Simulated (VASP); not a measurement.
# CaF2 in VASP: relaxation of the atoms with LDA

Aim: the relaxation of the atoms of CaF2 with LDA.

Everything below comes from runs of VASP 6.6.1. Logs are shortened: lines on timing, memory, paths and dates and some standing lists are left out, and cuts for length are marked.

**1. The cell of the first run**

The cell holds a slab with vacuum, 24 atoms: a = 7.726 Å, b = 5.463 Å, c = 17.795 Å, α = 90.00°, β = 90.00°, γ = 90.00°.

**2. Relaxation of the atoms, LDA**

Contents of INCAR:

```
  ALGO = Normal
  EDIFF = 1E-7
  EDIFFG = -0.08
  ENCUT = 520
  GGA = CA
  GGA_COMPAT = F
  IBRION = 2
  ISIF = 2
  ISMEAR = -1
  LASPH = T
  LCHARG = F
  LREAL = F
  LWAVE = F
  NCORE = 4
  NELM = 120
  NELMDL = -8
  NELMIN = 4
  NSW = 45
  PREC = Accurate
  SIGMA = 0.05
```

Contents of KPOINTS:

```
k-points
0
Gamma
  1 2 1
```

Contents of POSCAR:

```
CaF2
1.0
    7.7261440000      0.0000000000      0.0000000000
    0.0000000000      5.4632090000      0.0000000000
    0.0000000000      0.0000000000     17.7946080000
Ca F
8 16
Selective dynamics
Direct
    0.0000000000      0.0000000000      0.0561968000  F F F
    0.7500000000      0.5000000000      0.1647429000  T T T
    0.2500000000      0.5000000000      0.1647429000  T T T
    0.5000000000      0.0000000000      0.0561968000  F F F
    0.5000000000      0.0000000000      0.2732891000  T T T
    0.2500000000      0.5000000000      0.3818352000  T T T
    0.7500000000      0.5000000000      0.3818352000  T T T
    1.0000000000      0.0000000000      0.2732891000  T T T
    0.2500000000      0.2500000000      0.0561968000  F F F
    1.0000000000      0.2500000000      0.1647429000  T T T
    1.0000000000      0.7500000000      0.1647429000  T T T
    0.2500000000      0.7500000000      0.0561968000  F F F
    0.5000000000      0.7500000000      0.1647429000  T T T
    0.7500000000      0.7500000000      0.0561968000  F F F
    0.7500000000      0.2500000000      0.0561968000  F F F
    0.5000000000      0.2500000000      0.1647429000  T T T
    0.7500000000      0.2500000000      0.2732891000  T T T
    0.5000000000      0.2500000000      0.3818352000  T T T
    0.5000000000      0.7500000000      0.3818352000  T T T
    0.7500000000      0.7500000000      0.2732891000  T T T
    0.0000000000      0.7500000000      0.3818352000  T T T
    0.2500000000      0.7500000000      0.2732891000  T T T
    0.2500000000      0.2500000000      0.2732891000  T T T
    0.0000000000      0.2500000000      0.3818352000  T T T
```

Potentials or basis: VASP PAW LDA potentials, release 64 (Ca_sv, F).

Command:

```sh
$ cat potpaw_LDA.64/Ca_sv/POTCAR potpaw_LDA.64/F/POTCAR > POTCAR
$ mpirun -np 4 vasp_std > vasp.out
```

OUTCAR:

```text
EDIFF = 1E-7
   EDIFFG = -0.08
   ENCUT = 520
   GGA = CA
   IBRION = 2
   ISIF = 2
   ISMEAR = -1
   LASPH = T
   LREAL = F
   NELM = 120
   NELMDL = -8
   NELMIN = 4
   NSW = 45
   PREC = Accurate

 ion  position               nearest neighbor table
   1  0.000  0.000  0.056-  10 2.37  11 2.37   9 2.37  12 2.37  14 2.37  15 2.37
   2  0.750  0.500  0.165-  14 2.37  15 2.37  13 2.37  10 2.37  11 2.37  16 2.37  17 2.37  20 2.37

   3  0.250  0.500  0.165-   9 2.37  12 2.37  11 2.37  10 2.37  13 2.37  16 2.37  22 2.37  23 2.37

   4  0.500  0.000  0.056-  13 2.37  16 2.37   9 2.37  14 2.37  15 2.37  12 2.37
   5  0.500  0.000  0.273-  18 2.37  19 2.37  17 2.37  20 2.37  22 2.37  23 2.37  13 2.37  16 2.37
[... 29 lines left out ...]
 A1 = (   0.0000000000,  -5.4632090000,   0.0000000000)
 A2 = (   7.7261440000,   0.0000000000,   0.0000000000)
 A3 = (   0.0000000000,   0.0000000000,  17.7946080000)

Analysis of symmetry for initial positions (statically):
=====================================================================
 Subroutine PRICEL returns following result:

  LATTYP: Found a simple orthorhombic cell.
 ALAT       =     3.8630720000
 B/A-ratio  =     1.4142136103
 C/A-ratio  =     4.6063360973
[... 12 lines left out ...]
 Subroutine GETGRP returns: Found  8 space group operations
 (whereof  4 operations were pure point group operations)
 out of a pool of  8 trial point group operations.

The static configuration has the point symmetry C_2v.
 The point group associated with its full space group is D_2h.

Analysis of symmetry for dynamics (positions and initial velocities):
=====================================================================
 Subroutine PRICEL returns following result:

  LATTYP: Found a simple orthorhombic cell.
 ALAT       =     3.8630720000
 B/A-ratio  =     1.4142136103
 C/A-ratio  =     4.6063360973
[... 12 lines left out ...]
 Subroutine GETGRP returns: Found  8 space group operations
 (whereof  4 operations were pure point group operations)
 out of a pool of  8 trial point group operations.

The dynamic configuration has the point symmetry C_2v.
 The point group associated with its full space group is D_2h.

Analysis of constrained symmetry for selective dynamics:
=====================================================================
 Subroutine PRICEL returns following result:

  LATTYP: Found a simple orthorhombic cell.
 ALAT       =     3.8630720000
 B/A-ratio  =     1.4142136103
 C/A-ratio  =     4.6063360973
[... 12 lines left out ...]
 Subroutine GETGRP returns: Found  4 space group operations
 (whereof  4 operations were pure point group operations)
 out of a pool of  8 trial point group operations.

The constrained configuration has the point symmetry C_2v.

 Subroutine INISYM returns: Found  4 space group operations
 (whereof  4 operations are pure point group operations),
 and found     2 'primitive' translations

----------------------------------------------------------------------------------------

                                     Primitive cell

  volume of cell :     375.5511

  direct lattice vectors                    reciprocal lattice vectors
     3.863072000  0.000000000  0.000000000     0.258861341  0.000000000  0.000000000
     0.000000000  5.463209000  0.000000000     0.000000000  0.183042604  0.000000000
     0.000000000  0.000000000 17.794608000     0.000000000  0.000000000  0.056196798

  length of vectors
     3.863072000  5.463209000 17.794608000     0.258861341  0.183042604  0.056196798

  position of ions in fractional coordinates (direct lattice)
     0.000000000  0.000000000  0.056196800
     0.500000000  0.500000000  0.164742900
     0.000000000  0.000000000  0.273289100
     0.500000000  0.500000000  0.381835200
     0.500000000  0.250000000  0.056196800
     0.000000000  0.250000000  0.164742900
     0.000000000  0.750000000  0.164742900
     0.500000000  0.750000000  0.056196800
     0.500000000  0.250000000  0.273289100
     0.000000000  0.250000000  0.381835200
     0.000000000  0.750000000  0.381835200
     0.500000000  0.750000000  0.273289100

  ion indices of the primitive-cell ions
   primitive index   ion index
                 1           1
                 2           2
                 3           8
                 4           6
                 5           9
                 6          10
                 7          11
                 8          12
                 9          17
                10          24
                11          21
                12          20

----------------------------------------------------------------------------------------

 KPOINTS: k-points

Automatic generation of k-mesh.
 Grid dimensions read from file:
 generate k-points for:    1    2    1

 Generating k-lattice:

  Cartesian coordinates                     Fractional coordinates (reciprocal lattice)
     0.129430671  0.000000000  0.000000000     1.000000000  0.000000000  0.000000000
     0.000000000  0.091521302  0.000000000     0.000000000  0.500000000  0.000000000
     0.000000000  0.000000000  0.056196798     0.000000000  0.000000000  1.000000000

  Length of vectors
     0.129430671  0.091521302  0.056196798

  Shift w.r.t. Gamma in fractional coordinates (k-lattice)
     0.000000000  0.000000000  0.000000000

 Subroutine IBZKPT returns following result:
 ===========================================

 Found      2 irreducible k-points:

 Following reciprocal coordinates:
            Coordinates               Weight
  0.000000  0.000000  0.000000      1.000000
  0.000000  0.500000  0.000000      1.000000
   k-points           NKPTS =      2   k-points in BZ     NKDIM =      2   number of bands    NBANDS=    115
   number of dos      NEDOS =    301   number of ions     NIONS =     24
   total plane-waves  NPLWV = 352800
   dimension x,y,z NGX =    60 NGY =   42 NGZ =  140
   dimension x,y,z NGXF=   120 NGYF=   84 NGZF=  280
   ions per type =               8  16
   NGX,Y,Z   is equivalent  to a cutoff of  12.91, 12.78, 13.08 a.u.
   NGXF,Y,Z  is equivalent  to a cutoff of  25.82, 25.56, 26.16 a.u.
 SYSTEM =  unknown system
   PREC   = accura    normal or accurate (medium, high low for compatibility)
   ISTART =      0    job   : 0-new  1-cont  2-samecut
   ICHARG =      2    charge: 1-file 2-atom 10-const
   ISPIN  =      1    spin polarized calculation?
   LNONCOLLINEAR =      F non collinear calculations
   LSORBIT =      F    spin-orbit coupling
   LASPH  =      T    aspherical Exc in radial PAW
   ENCUT  =  520.0 eV  38.22 Ry    6.18 a.u.  14.37 10.16 33.09*2*pi/ulx,y,z
   NELM   =    120;   NELMIN=  4; NELMDL= -8     # of ELM steps
   EDIFF  = 0.1E-06   stopping-criterion for ELM
   LREAL  =      F    real-space projection
   EDIFFG = -.8E-01   stopping-criterion for IOM
   NSW    =     45    number of steps for IOM
   IBRION =      2    ionic relax: 0-MD 1-quasi-New 2-CG
   NFREE  =      1    steps in history (QN), initial steepest desc. (CG)
   ISIF   =      2    stress and relaxation
   ISYM   =      2    0-nonsym 1-usesym 2-fastsym
   POTIM  = 0.5000    time-step for ionic-motion
   TEBEG  =    0.0;   TEEND  =   0.0 temperature during run
   PSTRESS=    0.0 pullay stress
   NELECT =     192.0000    total number of electrons
   NUPDOWN=      -1.0000    fix difference up-down
   EMIN   =  10.00;   EMAX   =-10.00  energy-range for DOS
   EFERMI =   0.00;   METHOD = LEGACY
   ISMEAR =    -1;   SIGMA  =   0.05  broadening in eV -4-tet -1-fermi 0-gaus
   EFERMI_NEDOS =   21; number of points for ismear=-14 and -15
   IALGO  =     38    algorithm
   IMIX   =      4    mixing-type and parameters
     AMIX     =   0.40;   BMIX     =  1.00
     AMIX_MAG =   1.60;   BMIX_MAG =  1.00
  volume/ion in A,a.u.               =      31.30       211.20
  Fermi-wavevector in a.u.,A,eV,Ry     =   1.038984  1.963395 14.687325  1.079488
  Thomas-Fermi vector in A             =   2.173493
   LORBIT       =      0    0 simple, 1 ext, 2 COOP (PROOUT), +10 PAW based schemes
   GGA     = CA    functional components
   LHFCALC =     F    Hartree Fock is set to
   AEXX    =    0.0000 exact exchange contribution
   IVDW    =     0    specifies the selected vdW correction
   LEPSILON=     F    determine dielectric tensor
   LRPA    =     F    only Hartree local field effects (RPA)
 conjugate gradient relaxation of ions
 non-spin polarized calculation
  energy-cutoff  :      520.00
  volume of cell :      751.10
 maximum number of plane-waves:     20239
 NGX is ok and might be reduce to    60

--------------------------------------- Ionic step        1  -------------------------------------------

 number of electron     192.0000083 magnetization

 Free energy of the ion-electron system (eV)
  ---------------------------------------------------
  ext. energy  EPLUGINS =         0.00000000
  ---------------------------------------------------
  free energy    TOTEN  =      -146.45096200 eV

  energy without entropy =     -146.45096200  energy(sigma->0) =     -146.45096200

------------------------ aborting loop because EDIFF is reached ----------------------------------------

  FORCE on cell =-STRESS in cart. coord.  units (eV):
  Direction    XX          YY          ZZ          XY          YZ          ZX
  --------------------------------------------------------------------------------------
  -------------------------------------------------------------------------------------
  Total      -25.1606006    -14.8931927    -13.8396147      0.0000000      0.0000000      0.0000000
  in kB      -53.6701177    -31.7686933    -29.5213044      0.0000000      0.0000000      0.0000000
  external PRESSURE =     -38.3200385 kB  Pullay stress =       0.0000000 kB
[... 155 lines left out ...]
  FREE ENERGIE OF THE ION-ELECTRON SYSTEM (eV)
  ---------------------------------------------------
  free  energy   TOTEN  =      -146.9058654049 eV

  energy  without entropy=     -146.9058654049  energy(sigma->0) =     -146.90586540

[... ionic steps 4 to 14 ...]

--------------------------------------- Ionic step       15  -------------------------------------------

 number of electron     192.0000106 magnetization

------------------------ aborting loop because EDIFF is reached ----------------------------------------
[... 111 lines left out ...]
--------------------------------------- Ionic step       17  -------------------------------------------

 number of electron     192.0000101 magnetization

 Free energy of the ion-electron system (eV)
  ---------------------------------------------------
  ext. energy  EPLUGINS =         0.00000000
  ---------------------------------------------------
  free energy    TOTEN  =      -147.29836363 eV

  energy without entropy =     -147.29836363  energy(sigma->0) =     -147.29836363

 E-fermi :  -2.8757     XC(G=0):  -5.0143

 val. band max:       -4.1556810224   @ k =   0.0000   0.0000   0.0000
 cond. band min:       1.1721081882   @ k =   0.0000   0.0000   0.0000
 fundamental gap:      5.3277892106
 Fermi energy:        -2.8756824702

 k-point     1 :       0.0000    0.0000    0.0000
  band No.  band energies     occupation
      1     -40.8642      2.00000
      2     -40.8528      2.00000
      3     -40.3394      2.00000
      4     -40.3251      2.00000
      5     -39.8581      2.00000
      6     -39.8450      2.00000
[... 100 lines left out ...]
    107       3.6747      0.00000
    108       3.8752      0.00000

 k-point     2 :       0.0000    0.5000    0.0000
  band No.  band energies     occupation
      1     -40.8640      2.00000
      2     -40.8528      2.00000
      3     -40.3385      2.00000
      4     -40.3251      2.00000
      5     -39.8583      2.00000
      6     -39.8449      2.00000
[... 100 lines left out ...]
    107       3.8524      0.00000
    108       3.9655      0.00000
 [bands above 108 left out]

------------------------ aborting loop because EDIFF is reached ----------------------------------------

  FORCE on cell =-STRESS in cart. coord.  units (eV):
  Direction    XX          YY          ZZ          XY          YZ          ZX
  --------------------------------------------------------------------------------------
  -------------------------------------------------------------------------------------
  Total      -17.5961219     -7.1369802     -1.1944666      0.0000000      0.0000000      0.0000000
  in kB      -37.5343160    -15.2239040     -2.5479187      0.0000000      0.0000000      0.0000000
  external PRESSURE =     -18.4353796 kB  Pullay stress =       0.0000000 kB
[... 39 lines left out ...]
  FREE ENERGIE OF THE ION-ELECTRON SYSTEM (eV)
  ---------------------------------------------------
  free  energy   TOTEN  =      -147.2983636267 eV

  energy  without entropy=     -147.2983636267  energy(sigma->0) =     -147.29836363

 reached required accuracy - stopping structural energy minimisation
```

Run time: 41 min. Hardware: 4 MPI ranks of AMD EPYC 7R43 (Zen 3), shared host; peak memory 0.29 GiB.

Results:

| Quantity | Value |
| --- | --- |
| Free energy | -147.2984 eV |
| Energy gained by relaxing | 35.3 meV/atom |
| Ionic steps | 17 |
| Band gap on the k mesh | 5.33 eV |

Step by step:
```csv
step,energy change (eV),largest force on free atoms (eV/Å),pressure (GPa)
1,0.0000,1.6217,-3.83
2,-0.3097,0.9466,-3.63
3,-0.4549,0.5236,-3.29
4,-0.5498,0.2601,-3.19
5,-0.5802,0.3336,-3.07
6,-0.6127,0.3018,-2.98
7,-0.6679,0.3421,-2.68
8,-0.7002,0.2275,-2.62
9,-0.7674,0.2221,-2.46
10,-0.7514,0.9790,-2.05
11,-0.7867,0.4607,-2.31
12,-0.8115,0.3788,-2.20
13,-0.8366,0.2183,-1.91
14,-0.8368,0.1894,-1.94
15,-0.8438,0.1090,-1.91
16,-0.8458,0.1099,-1.87
17,-0.8474,0.0353,-1.84
```

Final structure:
```
Ca F
1.0
     7.72614    0.00000    0.00000
     0.00000    5.46321    0.00000
     0.00000    0.00000   17.79461
Ca F
8 16
Direct
  0.00000 0.00000 0.05620
  0.75000 0.50000 0.15420
  0.25000 0.50000 0.15420
  0.50000 0.00000 0.05620
  0.50000 0.00000 0.26692
  0.25000 0.50000 0.35648
  0.75000 0.50000 0.35648
  0.00000 0.00000 0.26692
  0.25000 0.25000 0.05620
  0.00000 0.24824 0.15765
  0.00000 0.75176 0.15765
  0.25000 0.75000 0.05620
  0.50000 0.75176 0.15765
  0.75000 0.75000 0.05620
  0.75000 0.25000 0.05620
  0.50000 0.24824 0.15765
  0.75000 0.24600 0.26046
  0.50000 0.26658 0.36611
  0.50000 0.73342 0.36611
  0.75000 0.75400 0.26046
  0.00000 0.73342 0.36611
  0.25000 0.75400 0.26046
  0.25000 0.24600 0.26046
  0.00000 0.26658 0.36611
```

Levels at points of the mesh, in eV from the valence-band top:
```
           k point  band 93  band 94  band 95  band 96  band 97  band 98  band 99  band 100
(0.00, 0.00, 0.00)    -0.25    -0.21    -0.09     0.00     5.33     5.91     6.97      7.01
(0.00, 0.50, 0.00)    -0.67    -0.65    -0.60    -0.60     6.11     6.76     6.90      7.34
```

Caveat: the k points lie up to 0.81 Å⁻¹ apart; there is no dipole correction, which matters where the two faces differ.
